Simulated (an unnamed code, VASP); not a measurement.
## LaBr3: VASP beside the unnamed code

```
La Br
1.0
     4.79781    0.00000    0.00000
     0.00000    4.79781    0.00000
     0.00000    0.00000    4.79781
La Br
1 3
Cartesian
  0.0000 0.0000 0.0000
  0.0000 2.3989 2.3989
  2.3989 0.0000 2.3989
  2.3989 2.3989 0.0000
```

Alike in both runs: functional PBE; k mesh 6 × 6 × 6; occupations gaussian, width 0.02 eV; no spin polarisation.

The unnamed code relaxed the structure, and its values are those at the end. VASP's run is a single point on that final structure, the one shown.

|  | VASP | unnamed code |
| --- | --- | --- |
| version | VASP 6.6.1 | unnamed code |
| potentials or method | VASP PAW PBE potentials, release 64 (La, Br) | scalar-relativistic, plane waves, PAW |
| plane-wave cutoff (eV) | 500 | 420 |
| valence electrons in the cell | 32 | 32 |

|  | VASP | unnamed code | unnamed code less VASP |
| --- | --- | --- | --- |
| gap on the k mesh at the Fermi level (eV) | 0.82 | 0.83 | +0.006 |
| pressure (GPa) | -0.1 | 0.0 | +0.04 |

With one functional, cell and mesh, what is left measures potentials, basis and numerics.

Neither program's run includes spin-orbit coupling.

How long it took:

|  | VASP | unnamed code |
| --- | --- | --- |
| wall time | not given | 24 s |
| run on | 1 core | 1 thread |
| processor | Intel Xeon 8481C | Intel Xeon Platinum 8259CL (Skylake/Cascade Lake) |
| launch command | `mpirun -np 1 vasp_std > vasp.out` | `dft run input.yaml --threads 1 --pin off --max-ram 2560MiB --backend cpu --events-out ev --progress --plain --runs-dir out` |

Each run was timed once on a host shared with other jobs, which can slow it. The unnamed code's time covers its whole relaxation, of 3 steps. The unnamed code was a development build.
